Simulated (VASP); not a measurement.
# Si (Fd-3m) in VASP: further runs

Si is run at these levels: LDA; tasks: single point, relaxation of cell and atoms.

All numbers are computed with VASP 6.6.1; they aren't measurements. Logs are shortened: lines on timing, memory, paths and dates and some standing lists are left out, and cuts for length are marked.

## (1) The cell of the first run

Symmetry: Fd-3m, No. 227, cubic system. The conventional cell has a = 5.444 Å, b = 5.444 Å, c = 5.444 Å, α = 90.00°, β = 90.00°, γ = 90.00°. Within 3.1 Å of Si (site symmetry -43m) lie 4 Si at 2.36 Å.

## (2) Single point, LDA

The input, INCAR:

```
PREC = Accurate
ENCUT = 500
EDIFF = 1E-6
ISMEAR = 0
SIGMA = 0.1
LREAL = F
LASPH = T
NELM = 120
ALGO = Normal
ISIF = 2
LWAVE = F
LCHARG = F
GGA = CA
NBANDS = 11
GGA_COMPAT = F
```

The input, KPOINTS:

```
regular mesh
0
Gamma
  6 6 6
```

The input, POSCAR:

```
Si
1.0
    0.0000000000      2.7218511900      2.7218511900
    2.7218511900      0.0000000000      2.7218511900
    2.7218511900      2.7218511900      0.0000000000
Si
2
Direct
    0.0000000000      0.0000000000      0.0000000000
    0.2500000000      0.2500000000      0.2500000000
```

Potentials or basis: VASP PAW LDA potentials, release 64 (Si).

Run with:

```bash
cat potpaw_LDA.64/Si/POTCAR > POTCAR
mpirun -np 1 vasp_std > vasp.out
```

OUTCAR:

```text
PREC = Accurate
   ENCUT = 500
   EDIFF = 1E-6
   ISMEAR = 0
   LREAL = F
   LASPH = T
   NELM = 120
   ISIF = 2
   GGA = CA

 ion  position               nearest neighbor table
   1  0.000  0.000  0.000-   2 2.36   2 2.36   2 2.36   2 2.36
   2  0.250  0.250  0.250-   1 2.36   1 2.36   1 2.36   1 2.36

  LATTYP: Found a face centered cubic cell.
 ALAT       =     5.4437023800

  Lattice vectors:

 A1 = (   0.0000000000,   2.7218511900,   2.7218511900)
 A2 = (   2.7218511900,   0.0000000000,   2.7218511900)
 A3 = (   2.7218511900,   2.7218511900,   0.0000000000)

Analysis of symmetry for initial positions (statically):
=====================================================================
 Subroutine PRICEL returns:
 Original cell was already a primitive cell.

 Routine SETGRP: Setting up the symmetry group for a
 face centered cubic supercell.

 Subroutine GETGRP returns: Found 48 space group operations
 (whereof 24 operations were pure point group operations)
 out of a pool of 48 trial point group operations.

The static configuration has the point symmetry T_d .
 The point group associated with its full space group is O_h .

Analysis of symmetry for dynamics (positions and initial velocities):
=====================================================================
 Subroutine PRICEL returns:
 Original cell was already a primitive cell.

 Routine SETGRP: Setting up the symmetry group for a
 face centered cubic supercell.

 Subroutine GETGRP returns: Found 48 space group operations
 (whereof 24 operations were pure point group operations)
 out of a pool of 48 trial point group operations.

The dynamic configuration has the point symmetry T_d .
 The point group associated with its full space group is O_h .

 Subroutine INISYM returns: Found 48 space group operations
 (whereof 24 operations are pure point group operations),
 and found     1 'primitive' translations

----------------------------------------------------------------------------------------

                                     Primitive cell

  volume of cell :      40.3295

  direct lattice vectors                    reciprocal lattice vectors
     0.000000000  2.721851190  2.721851190    -0.183698507  0.183698507  0.183698507
     2.721851190  0.000000000  2.721851190     0.183698507 -0.183698507  0.183698507
     2.721851190  2.721851190  0.000000000     0.183698507  0.183698507 -0.183698507

  length of vectors
     3.849278868  3.849278868  3.849278868     0.318175147  0.318175147  0.318175147

  position of ions in fractional coordinates (direct lattice)
[... 78 lines left out ...]
   POTIM  = 0.5000    time-step for ionic-motion
   TEBEG  =    0.0;   TEEND  =   0.0 temperature during run
   PSTRESS=    0.0 pullay stress
   NELECT =       8.0000    total number of electrons
   NUPDOWN=      -1.0000    fix difference up-down
   EMIN   =  10.00;   EMAX   =-10.00  energy-range for DOS
   EFERMI =   0.00;   METHOD = LEGACY
   ISMEAR =     0;   SIGMA  =   0.10  broadening in eV -4-tet -1-fermi 0-gaus
   EFERMI_NEDOS =   21; number of points for ismear=-14 and -15
   IALGO  =     38    algorithm
   IMIX   =      4    mixing-type and parameters
     AMIX     =   0.40;   BMIX     =  1.00
     AMIX_MAG =   1.60;   BMIX_MAG =  1.00
  volume/ion in A,a.u.               =      20.16       136.08
  Fermi-wavevector in a.u.,A,eV,Ry     =   0.954766  1.804247 12.402783  0.911579
  Thomas-Fermi vector in A             =   2.083543
   LORBIT       =      0    0 simple, 1 ext, 2 COOP (PROOUT), +10 PAW based schemes
   GGA     = CA    functional components
   LHFCALC =     F    Hartree Fock is set to
   AEXX    =    0.0000 exact exchange contribution
   IVDW    =     0    specifies the selected vdW correction
   LEPSILON=     F    determine dielectric tensor
   LRPA    =     F    only Hartree local field effects (RPA)
 non-spin polarized calculation
 Gauss-broadening in eV      SIGMA  =   0.10
  energy-cutoff  :      500.00
  volume of cell :       40.33
 maximum number of plane-waves:      1034
   NGX = 13   NGY = 13   NGZ = 13

 number of electron       8.0000001 magnetization

 Free energy of the ion-electron system (eV)
  ---------------------------------------------------
  ext. energy  EPLUGINS =         0.00000000
  ---------------------------------------------------
  free energy    TOTEN  =       -11.88819066 eV

  energy without entropy =      -11.88819045  energy(sigma->0) =      -11.88819055

 E-fermi :   6.0043     XC(G=0):  -9.5759

 val. band max:        5.7054656899   @ k =   0.0000   0.0000   0.0000
 cond. band min:       6.3168676642   @ k =   0.5000   0.5000   0.0000
 fundamental gap:      0.6114019742
 Fermi energy:         6.0042703061

 k-point     1 :       0.0000    0.0000    0.0000
  band No.  band energies     occupation
      1      -6.2054      2.00000
      2       5.7055      1.99998
      3       5.7055      1.99998
      4       5.7055      1.99998
      5       8.2224      0.00000
      6       8.2224      0.00000
      7       8.2224      0.00000
      8       8.8324      0.00000
      9      13.3459      0.00000
     10      13.4247      0.00000
     11      13.4247      0.00000
[... 197 lines left out ...]
 k-point    16 :      -0.3333    0.5000    0.1667
  band No.  band energies     occupation
      1      -1.9666      2.00000
      2      -1.9666      2.00000
      3       2.0624      2.00000
      4       2.0624      2.00000
      5       8.3624      0.00000
      6       8.3624      0.00000
      7      12.3536      0.00000
      8      12.3536      0.00000
      9      16.1364      0.00000
     10      16.1364      0.00000
     11      18.5014      0.00000

------------------------ aborting loop because EDIFF is reached ----------------------------------------

  FORCE on cell =-STRESS in cart. coord.  units (eV):
  Direction    XX          YY          ZZ          XY          YZ          ZX
  --------------------------------------------------------------------------------------
  -------------------------------------------------------------------------------------
  Total       -0.5091003     -0.5091003     -0.5091003      0.0000000      0.0000000      0.0000000
  in kB      -20.2251048    -20.2251048    -20.2251048      0.0000000      0.0000000      0.0000000
  external PRESSURE =     -20.2251048 kB  Pullay stress =       0.0000000 kB

 VOLUME and BASIS-vectors are now :
 -----------------------------------------------------------------------------
  energy-cutoff  :      500.00
  volume of cell :       40.33
      direct lattice vectors                 reciprocal lattice vectors
     0.000000000  2.721851190  2.721851190    -0.183698507  0.183698507  0.183698507
     2.721851190  0.000000000  2.721851190     0.183698507 -0.183698507  0.183698507
     2.721851190  2.721851190  0.000000000     0.183698507  0.183698507 -0.183698507

 POSITION                                       TOTAL-FORCE (eV/Angst)
 -----------------------------------------------------------------------------------
      0.00000      0.00000      0.00000        -0.000000     -0.000000     -0.000000
      1.36093      1.36093      1.36093         0.000000      0.000000      0.000000
 -----------------------------------------------------------------------------------
    total drift:                                0.000000      0.000000     -0.000000

  FREE ENERGIE OF THE ION-ELECTRON SYSTEM (eV)
  ---------------------------------------------------
  free  energy   TOTEN  =       -11.8881906615 eV

  energy  without entropy=      -11.8881904481  energy(sigma->0) =      -11.88819055
```

Run time: 8.9 s. Hardware: 1 thread of Intel Xeon 8259CL, shared host; peak memory 0.13 GiB.

Results:

- Free energy: -11.8882 eV
- Pressure: -2.0 GPa
- Band gap on the k mesh: 0.61 eV (least direct gap 2.52 eV)

## (3) Single point, LDA

This run uses another cell than the first one, of 19.70 Å³/atom.

The input, INCAR:

```
SYSTEM = Si
PREC     = Accurate       ! precision mode
ENCUT    = 500            ! plane-wave cutoff, eV
EDIFF    = 1E-6           ! SCF threshold, eV
ISMEAR   = 0              ! smearing method
SIGMA    = 0.02           ! smearing width, eV
LREAL    = .False.        ! projectors in reciprocal space
LASPH    = .True.         ! aspherical terms in the spheres
NELM     = 120            ! most SCF steps
ALGO     = Normal         ! electronic algorithm
ISIF     = 2              ! what is computed and relaxed
LWAVE    = .False.        ! write WAVECAR
LCHARG   = .False.        ! write CHGCAR
GGA      = CA             ! functional
NBANDS   = 11             ! bands
GGA_COMPAT= .False.
```

The input, KPOINTS:

```
Automatic mesh
0
Gamma
  8 8 8
  0 0 0
```

The input, POSCAR:

```
Si
1.0
    0.0000000000      2.7009713491      2.7009713491
    2.7009713491      0.0000000000      2.7009713491
    2.7009713491      2.7009713491      0.0000000000
Si
2
Direct
    0.0000000000      0.0000000000      0.0000000000
    0.2500000000      0.2500000000      0.2500000000
```

Potentials or basis: VASP PAW LDA potentials, release 64 (Si).

Run with:

```bash
cat potpaw_LDA.64/Si/POTCAR > POTCAR
mpirun -np 1 vasp_std > vasp.out
```

Wall time 11 s (1 thread of Intel Xeon 8259CL, shared host); peak memory 0.13 GiB.

The run converged. Its results:

| Item | Value |
| --- | --- |
| Free energy | -11.9155 eV |
| Pressure | 0.1 GPa |
| Band gap on the k mesh | 0.49 eV (least direct gap 2.53 eV) |

Levels at points of the mesh, in eV from the valence-band top:
```
           k point  band 1  band 2  band 3  band 4  band 5  band 6  band 7  band 8
(0.00, 0.00, 0.00)  -12.07    0.00    0.00    0.00    2.53    2.53    2.53    3.39
(0.50, 0.00, 0.00)   -9.69   -7.07   -1.21   -1.21    1.49    3.28    3.28    7.54
(0.50, 0.50, 0.00)   -7.87   -7.87   -2.90   -2.90    0.57    0.57   10.11   10.11
```

## (4) Single point, LDA

This run uses another cell than the first one, of 19.70 Å³/atom.

The input, INCAR:

```
PREC     = Accurate       # precision mode
ENCUT    = 500            # plane-wave cutoff, eV
EDIFF    = 1E-6           # SCF threshold, eV
ISMEAR   = 0              # smearing method
SIGMA    = 0.02           # smearing width, eV
LREAL    = False          # projectors in reciprocal space
LASPH    = True           # aspherical terms in the spheres
NELM     = 120            # most SCF steps
ALGO     = Normal         # electronic algorithm
ISIF     = 2              # what is computed and relaxed
LWAVE    = False          # write WAVECAR
LCHARG   = False          # write CHGCAR
NBANDS   = 11             # bands
GGA_COMPAT= False
```

The input, KPOINTS:

```
Automatic mesh
0
Gamma
  12 12 12
```

POSCAR is that of step 3.

Run with:

```bash
cat potpaw_LDA.64/Si/POTCAR > POTCAR
mpirun -np 1 vasp_std > vasp.out
```

It took 28 s on 1 thread of Intel Xeon 8259CL, shared host; peak memory 0.14 GiB.

It converged, with:

* Free energy: -11.9197 eV
* Pressure: 0.0 GPa
* Band gap on the k mesh: 0.44 eV (least direct gap 2.53 eV)

Levels at points of the mesh, in eV from the valence-band top:
| k point | band 1 | band 2 | band 3 | band 4 | band 5 | band 6 | band 7 | band 8 | band 9 |
| --- | --- | --- | --- | --- | --- | --- | --- | --- | --- |
| (0.00, 0.00, 0.00) | -12.07 | 0.00 | 0.00 | 0.00 | 2.53 | 2.53 | 2.53 | 3.39 | 7.74 |
| (0.50, 0.00, 0.00) | -9.69 | -7.07 | -1.21 | -1.21 | 1.49 | 3.29 | 3.29 | 7.54 | 10.56 |
| (0.50, 0.50, 0.00) | -7.87 | -7.87 | -2.89 | -2.89 | 0.57 | 0.57 | 10.11 | 10.11 | 10.97 |

## (5) Relaxation of cell and atoms, LDA

This run uses another cell than the first one, of 19.70 Å³/atom.

The input, INCAR:

```
ALGO = Normal ; EDIFF = 1E-7
EDIFFG = -0.002 ; ENCUT = 500
GGA_COMPAT = F ; IBRION = 2
ISIF = 3 ; ISMEAR = 0
LASPH = T ; LCHARG = F
LREAL = F ; LWAVE = F
NELM = 120 ; NELMIN = 4
NSW = 100 ; PREC = Accurate
SIGMA = 0.02
```

The input, KPOINTS:

```
k-points
0
Gamma
  12 12 12
```

POSCAR is that of step 4.

Run with:

```bash
cat potpaw_LDA.64/Si/POTCAR > POTCAR
mpirun -np 1 vasp_std > vasp.out
```

Run time: 45 s. Hardware: 1 thread of Intel Xeon 8259CL, shared host; peak memory 0.14 GiB.

The run converged. Its results:

| Quantity | Value |
| --- | --- |
| Free energy | -11.9197 eV |
| Relaxed volume | 19.71 Å³/atom |
| Relaxed cell | a = 3.820 Å, b = 3.820 Å, c = 3.820 Å, α = 60.00°, β = 60.00°, γ = 60.00° |
| Space group after relaxing (to 0.1 Å) | Fd-3m (No. 227) |
| Energy gained by relaxing | 0.0 meV/atom |
| Ionic steps | 3 |
| Pressure after relaxing | 0.0 GPa |
| Band gap on the k mesh | 0.44 eV (least direct gap 2.53 eV) |

Final structure:
```
Si
1.0
     0.00000    2.70140    2.70140
     2.70140    0.00000    2.70140
     2.70140    2.70140    0.00000
Si
2
Direct
  0.00000 0.00000 0.00000
  0.25000 0.25000 0.25000
```

Levels at points of the mesh, in eV from the valence-band top:
| k point | band 2 | band 3 | band 4 | band 5 | band 6 | band 7 |
| --- | --- | --- | --- | --- | --- | --- |
| (0.00, 0.00, 0.00) | 0.00 | 0.00 | 0.00 | 2.53 | 2.53 | 2.53 |
| (0.50, 0.00, 0.00) | -7.06 | -1.21 | -1.21 | 1.48 | 3.29 | 3.29 |
| (0.50, 0.50, 0.00) | -7.86 | -2.89 | -2.89 | 0.58 | 0.58 | 10.11 |

A k mesh can miss the band edges.

## (6) Summary

| task | cell | k mesh | smearing | gap on the mesh (eV) | pressure (GPa) |
| --- | --- | --- | --- | --- | --- |
| single point | a = 3.849 Å, angles 60.0°, 2 atoms | 6 × 6 × 6 | gaussian 0.1 eV | 0.61 | -2.0 |
| single point | a = 3.820 Å, angles 60.0°, 2 atoms | 8 × 8 × 8 | gaussian 0.02 eV | 0.49 | 0.1 |
| single point | a = 3.820 Å, angles 60.0°, 2 atoms | 12 × 12 × 12 | gaussian 0.02 eV | 0.44 | 0.0 |
| relaxation of cell and atoms | relaxed from a = 3.820 Å, angles 60.0°, 2 atoms | 12 × 12 × 12 | gaussian 0.02 eV | 0.44 | 0.0 |

Alike in all rows: level LDA; potentials or basis VASP PAW LDA potentials, release 64 (Si); no spin polarisation; cutoff (eV) 500.

Total energies depend on the potentials used, so only differences within one code and one set of settings carry meaning.
